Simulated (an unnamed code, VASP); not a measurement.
CsCl: VASP beside the unnamed code

File POSCAR:

```
CsCl
1.0
    3.7931600000      0.0000000000      0.0000000000
    0.0000000000      3.7931600000      0.0000000000
    0.0000000000      0.0000000000      4.4528400000
Cs Cl
1 1
Direct
    0.0000000000      0.0000000000      0.0000000000
    0.5000000000      0.5000000000      0.5000000000
```

INCAR.step1

```
SYSTEM = CsCl
PREC = Accurate
ENCUT = 550
ISMEAR = 0
SIGMA = 0.05
LREAL = .FALSE.
LASPH = .TRUE.
NELM = 120
NBANDS = 15
GGA = PE
ALGO = Normal
EDIFF = 1E-5
LWAVE = .TRUE.
LCHARG = .FALSE.
GGA_COMPAT = .FALSE.
```

INCAR.step2

```
SYSTEM = CsCl
PREC = Accurate
ENCUT = 550
EDIFF = 1E-6
ISMEAR = 0
SIGMA = 0.05
LREAL = .FALSE.
LASPH = .TRUE.
NELM = 120
ALGO = Normal
ISIF = 2
LWAVE = .FALSE.
LCHARG = .FALSE.
METAGGA = R2SCAN
LMIXTAU = .TRUE.
NBANDS = 15
ISTART = 1
GGA_COMPAT = .FALSE.
```

The input KPOINTS:

```
Automatic mesh
0
G
  6 6 6
  0 0 0
```

Input for the unnamed code:

```yaml
crystal:
  lattice:
    - [3.79316, 0.0, 0.0]
    - [0.0, 3.79316, 0.0]
    - [0.0, 0.0, 4.45284]
  atoms:
    - { symbol: Cs, position: [0.0, 0.0, 0.0] }
    - { symbol: Cl, position: [0.5, 0.5, 0.5] }
basis:
  ecutwfc: 500
kpoints:
  mp_grid: { grid: [6, 6, 6] }
hamiltonian:
  xc: r2scan
scf:
  occupations: { method: gaussian, width: 0.05 }
output:
  forces: true
  stress: true
  eigenvalues: true
```

Change from the starting cell: strain -0.080 along x and y, +0.080 along z, atoms carried along.

Alike in both runs: task single point; functional r2SCAN; k mesh 6 × 6 × 6; occupations gaussian, width 0.05 eV; no spin polarisation.

```csv
,VASP,unnamed code
version,VASP 6.6.1,unnamed code
potentials or method,"VASP PAW PBE potentials, release 64 (Cs_sv, Cl)","scalar-relativistic, plane waves, PAW"
plane-wave cutoff (eV),550,500
valence electrons in the cell,16,16
```

|  | VASP | unnamed code | unnamed code less VASP |
| --- | --- | --- | --- |
| gap on the k mesh at the Fermi level (eV) | 5.23 | 5.24 | +0.010 |
| least direct gap on the mesh (eV) | 5.23 | 5.24 | +0.010 |
| pressure (GPa) | 2.4 | 2.4 | -0.07 |
| traceless stress, the component that is largest in VASP (GPa) | -3.37 | -3.36 | +0.014 |

VASP's potentials were made for PBE, not for r2SCAN. With one functional, cell and mesh, what is left measures potentials, basis and numerics.

Neither program's run includes spin-orbit coupling.

How long it took:

|  | VASP | unnamed code |
| --- | --- | --- |
| wall time | not given | 6.3 s |
| run on | 1 core | 1 thread |
| processor | Intel Xeon 8259CL | Arm Neoverse V1 |
| launch command | `mpirun -np 1 vasp_std > vasp.out` | `dft run input.yaml --threads 1 --pin off --max-ram 2560MiB --backend cpu --events-out ev --progress --plain --runs-dir out` |

Each run was timed once on a host shared with other jobs, which can slow it. A time includes anything else that the run computed. The unnamed code was a development build.
